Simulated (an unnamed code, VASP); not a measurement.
# Cu in VASP and in the unnamed code

Contents of INCAR:

```
SYSTEM = Cu
ALGO = Normal
EDIFF = 1E-6
ENCUT = 820
GGA = PE
GGA_COMPAT = .FALSE.
ISIF = 2
ISMEAR = 0
LASPH = .TRUE.
LCHARG = .TRUE.
LELF = .TRUE.
LREAL = .FALSE.
LVHAR = .TRUE.
LWAVE = .FALSE.
NBANDS = 16
NELM = 120
PREC = Accurate
SIGMA = 0.15
```

KPOINTS

```
k-points
0
G
  24 24 24
  0 0 0
```

POSCAR

```
Cu
1.0
    0.0000000000      1.7361650397      1.8755790924
    1.7361650397      0.0000000000      1.8755790924
    1.7361650397      1.7361650397      0.0000000000
Cu
1
Direct
    0.0000000000      0.0000000000      0.0000000000
```

Input for the unnamed code:

```yaml
crystal:
  lattice:
    - [0.0, 1.7361650397, 1.8755790924]
    - [1.7361650397, 0.0, 1.8755790924]
    - [1.7361650397, 1.7361650397, 0.0]
  atoms:
    - { symbol: Cu, position: [0.0, 0.0, 0.0] }
basis:
  ecutwfc: 520.0
kpoints:
  mp_grid: { grid: [24, 24, 24] }
hamiltonian:
  xc: pbe
  pseudopotentials: { kind: paw, paw: { folder: soft_1 } }
scf:
  occupations: { method: gaussian, width: 0.15 }
output:
  forces: true
  stress: true
  eigenvalues: true
```

Alike in both runs: task single point; functional PBE; k mesh 24 × 24 × 24; occupations gaussian, width 0.15 eV; no spin polarisation.

|  | VASP | unnamed code |
| --- | --- | --- |
| version | VASP 6.6.1 | unnamed code |
| potentials or method | VASP PAW PBE potentials, release 64 (Cu_sv_GW) | scalar-relativistic, plane waves, PAW |
| plane-wave cutoff (eV) | 820 | 520 |
| valence electrons in the cell | 19 | 19 |

VASP gave:

| Property | Result |
| --- | --- |
| gap on the k mesh at the Fermi level (eV) | none |
| pressure (GPa) | 8.1 |
| traceless stress, the component that is largest in VASP (GPa) | -4.57 |

Problem. Which values does the unnamed code return?

Solution. gap on the k mesh at the Fermi level (eV): none; pressure (GPa): 9.2; traceless stress, the component that is largest in VASP (GPa): -4.54.

A gap of «none» marks a metal or a gap that the smearing closes.

How long it took:

|  | VASP | unnamed code |
| --- | --- | --- |
| wall time | not given | 23 s |
| run on | 1 core | 1 thread |
| processor | AMD EPYC 7R43 (Zen 3) | Arm Neoverse N1 |
| launch command | `mpirun -np 1 vasp_std > vasp.out` | `dft run input.yaml --threads 1 --pin off --max-ram 2048MiB --backend cpu --events-out ev --progress --plain --runs-dir out` |

Each run was timed once on a host shared with other jobs, which can slow it. A time includes anything else that the run computed. The unnamed code was a development build.
